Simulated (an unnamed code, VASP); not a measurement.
# SnGe2 in VASP and in the unnamed code

```
Sn Ge
1.0
     4.29271    0.00000    0.00000
    -2.14636    3.71760    0.00000
     0.00000    0.00000   10.54839
Sn Ge
2 4
Direct
  0.66667 0.33333 0.20805
  0.33333 0.66667 0.79195
  0.33333 0.66667 0.53640
  0.00000 0.00000 0.88210
  0.66667 0.33333 0.46360
  0.00000 0.00000 0.11790
```

Alike in both runs: functional PBE; k mesh 12 × 12 × 4; occupations gaussian, width 0.1 eV; no spin polarisation.

The unnamed code relaxed the structure, and its values are those at the end. VASP's run is a single point on that final structure, the one shown.

|  | VASP | unnamed code |
| --- | --- | --- |
| version | VASP 6.6.1 | unnamed code |
| potentials or method | VASP PAW PBE potentials, release 64 (Sn_d, Ge_d) | scalar-relativistic, plane waves, PAW |
| plane-wave cutoff (eV) | 520 | 420 |
| valence electrons in the cell | 84 | 84 |

VASP gave:

| Quantity | Value |
| --- | --- |
| gap on the k mesh at the Fermi level (eV) | none |
| pressure (GPa) | 0.0 |
| rms of the force components (eV/Å) | 0.005 |

**Question.** Which values does the unnamed code return?

**Answer.** gap on the k mesh at the Fermi level (eV): none; pressure (GPa): 0.0; rms of the force components (eV/Å): 0.004.

A gap of «none» marks a metal or a gap that the smearing closes.

Run times:

|  | VASP | unnamed code |
| --- | --- | --- |
| wall time | not given | 102 s |
| run on | 1 core | 1 thread |
| processor | AMD EPYC 9R45 (Zen 5) | Intel Xeon Platinum 8488C (Sapphire Rapids) |
| launch command | `mpirun -np 1 vasp_std > vasp.out` | `dft run input.yaml --threads 1 --pin off --max-ram 2560MiB --backend cpu --events-out ev --progress --plain --runs-dir out` |

Each run was timed once on a host shared with other jobs, which can slow it. The unnamed code's time covers its whole relaxation, of 4 steps. The unnamed code was a development build.
